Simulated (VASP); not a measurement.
Wanted: the native input for a VASP 6.6.1 run.

* Task: single point
* Functional: r2SCAN
* Potentials or basis: VASP PAW PBE potentials, release 64 (Ti_sv, C)
* Cutoff: 520 eV
* k mesh: 8 × 8 × 8
* Occupations: gaussian, width 0.1 eV
* Spin: no spin polarisation
* Dipole correction: no
* Further INCAR settings: ALGO = Normal; EDIFF = 1e-07; NBANDS = 68

Crystal: Ti2C.

```xyz
12
Lattice="0.0000 4.2455 4.2455 4.2455 0.0000 4.2455 4.3145 4.3145 -0.0690" Properties=species:S:1:pos:R:3 pbc="T T T"
Ti    3.2641    5.2796    5.2270
Ti    3.2641    3.2641    3.2115
Ti    5.3123    5.3123    3.1787
Ti    5.4204    7.4359    5.3006
Ti    7.4359    7.4359    7.3161
Ti    7.4359    5.4204    5.3006
Ti    5.3877    5.3877    7.3489
Ti    5.2796    3.2641    5.2270
C     5.3500    5.3500    5.2638
C     5.3500    3.2272    3.1410
C     3.1928    3.1928    5.2983
C     3.2272    5.3500    3.1410
```

This cell differs from its parent crystal: biaxial strain in the a-b plane: -1.5 %.

The input as run:

POSCAR

```
Ti2C
1.0
    0.0000000000      4.2455136770      4.2455136770
    4.2455136770      0.0000000000      4.2455136770
    4.3144763357      4.3144763357     -0.0689626587
Ti C
8 4
Direct
    0.8560534348      0.3813155217      0.3813155217
    0.3813155217      0.3813155217      0.3813155217
    0.3813155217      0.3813155217      0.8560534348
    0.8686844783      0.3939465652      0.8686844783
    0.8686844783      0.8686844783      0.8686844783
    0.3939465652      0.8686844783      0.8686844783
    0.8686844783      0.8686844783      0.3939465652
    0.3813155217      0.8560534348      0.3813155217
    0.6250000000      0.6250000000      0.6250000000
    0.1250000000      0.6250000000      0.6250000000
    0.6250000000      0.6250000000      0.1250000000
    0.6250000000      0.1250000000      0.6250000000
```

INCAR.step1

```
SYSTEM = Ti2C
PREC     = Accurate       ! precision mode
ENCUT    = 520            ! plane-wave cutoff, eV
ISMEAR   = 0              ! smearing method
SIGMA    = 0.1            ! smearing width, eV
LREAL    = .False.        ! projectors in reciprocal space
LASPH    = .True.         ! aspherical terms in the spheres
NELM     = 100            ! most SCF steps
NBANDS   = 68             ! bands
GGA      = PE             ! functional
ALGO     = Normal         ! electronic algorithm
EDIFF    = 1E-4           ! SCF threshold, eV
LWAVE    = .True.         ! write WAVECAR
LCHARG   = .False.        ! write CHGCAR
KPAR     = 4
```

INCAR.step2

```
SYSTEM = Ti2C
PREC     = Accurate       ! precision mode
ENCUT    = 520            ! plane-wave cutoff, eV
EDIFF    = 1E-7           ! SCF threshold, eV
ISMEAR   = 0              ! smearing method
SIGMA    = 0.1            ! smearing width, eV
LREAL    = .False.        ! projectors in reciprocal space
LASPH    = .True.         ! aspherical terms in the spheres
NELM     = 100            ! most SCF steps
ALGO     = Normal         ! electronic algorithm
ISIF     = 2              ! what is computed and relaxed
LWAVE    = .False.        ! write WAVECAR
LCHARG   = .False.        ! write CHGCAR
METAGGA  = R2SCAN         ! meta-GGA
LMIXTAU  = .True.       
NBANDS   = 68             ! bands
ISTART   = 1            
KPAR     = 4
```

KPOINTS

```
Automatic mesh
0
Gamma
  8 8 8
  0 0 0
```

Potentials or basis: VASP PAW PBE potentials, release 64 (Ti_sv, C).

The run is started by

```bash
$ cat potpaw_PBE.64/Ti_sv/POTCAR potpaw_PBE.64/C/POTCAR > POTCAR
$ cp INCAR.step1 INCAR
$ mpirun -np 4 vasp_std > vasp.out
$ cp INCAR.step2 INCAR
$ mpirun -np 4 vasp_std > vasp.out
```

Results of the run:

* Pressure: 5.0 GPa
* Largest force: 0.416 eV/Å
* Band gap on the k mesh: zero (bands 56 and 57 overlap by 0.28 eV)

Caveat: the cell differs from its parent crystal (biaxial strain in the a-b plane: -1.5 %); the cell stands under pressure; the PAW data sets were made with another functional, which shifts forces and pressure a little.

It took 41 min on 4 MPI ranks on Oxide Virtual Turin-like Processor (shared host), peak memory 0.69 GiB a rank.
